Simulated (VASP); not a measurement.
Set up this calculation in VASP 6.6.1, as the native input.

- Task: single point
- Functional: revPBE
- Potentials or basis: VASP PAW PBE potentials, release 64 (Fe)
- Cutoff: 520 eV
- k mesh: 25 × 25 × 25
- Occupations: fermi-dirac, width 0.1 eV
- Spin: no spin polarisation
- Dipole correction: no
- Further INCAR settings: ALGO = Normal; EDIFF = 1e-06; NBANDS = 10

The structure of Fe lies in POSCAR:

```
Fe
1.0
    0.0000000000      1.7343749128      1.7343749128
    1.7343749128      0.0000000000      1.7343749128
    1.7343749128      1.7343749128      0.0000000000
Fe
1
Direct
    0.0000000000      0.0000000000      0.0000000000
```

One way to write it, as run:

INCAR

```
PREC = Accurate
ENCUT = 520
EDIFF = 1E-6
ISMEAR = -1
SIGMA = 0.1
LREAL = False
LASPH = True
NELM = 100
ALGO = Normal
ISIF = 2
LWAVE = False
LCHARG = True
GGA = RE
LELF = True
LVHAR = True
NBANDS = 10
```

KPOINTS

```
regular mesh
0
Gamma
  25 25 25
```

Potentials or basis: VASP PAW PBE potentials, release 64 (Fe).

The run is started by

```bash
$ cat potpaw_PBE.64/Fe/POTCAR > POTCAR
$ mpirun -np 1 vasp_std > vasp.out
```

Results of the run:

* Pressure: -0.5 GPa
* Band gap on the k mesh: zero (band 4 reaches 7.89 eV, above the bottom of band 5 at 5.87 eV)

Caveat: the PAW data sets were made with another functional, which shifts forces and pressure a little; the run has no spin polarisation.

Wall time 20 s on 1 thread of Intel(R) Xeon(R) Platinum 8559C (Emerald Rapids), with other jobs on the host, peak memory 0.16 GiB.
